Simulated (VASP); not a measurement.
The system is InSb.

```xyz
2
Lattice="0.0000 3.2795 3.2795 3.2795 0.0000 3.2795 3.2795 3.2795 0.0000" Properties=species:S:1:pos:R:3 pbc="T T T"
In    0.0000    0.0000    0.0000
Sb    1.6398    1.6398    1.6398
```

Base run:

| Quantity | Value |
| --- | --- |
| Program | VASP 6.6.1 |
| Functional | r2SCAN |
| Potentials or basis | VASP PAW PBE potentials, release 64 (In_d, Sb) |
| Cutoff | 550 eV |
| k mesh | 6 × 6 × 6 |
| Occupations | fermi-dirac, width 0.02 eV |
| Spin | no spin polarisation |

Its results: band gap on the k mesh 0.01 eV; pressure 0.0 GPa.

The run is repeated on the same cell with these changes: functional from r2SCAN to PBE; cutoff from 550 eV to 500 eV. What comes out?

Band gap on the k mesh zero (filled and empty bands touch); pressure 1.4 GPa.

Caveats: semilocal functionals underestimate gaps, and a narrow one can read as zero; spin-orbit coupling is left out, which moves the levels of the heavy elements; the smearing spreads over this small gap (at least some runs); the PAW data sets were made with another functional, which shifts forces and pressure a little (at least some runs).

Wall times with 2 atoms in the input: PBE single point, 17 s; r2SCAN single point, 64 s. They ran on one MPI rank of Intel Xeon 8481C. Launch command: `mpirun -np 1 vasp_std > vasp.out`. This isn't a like-for-like benchmark. The hosts were shared with other jobs.
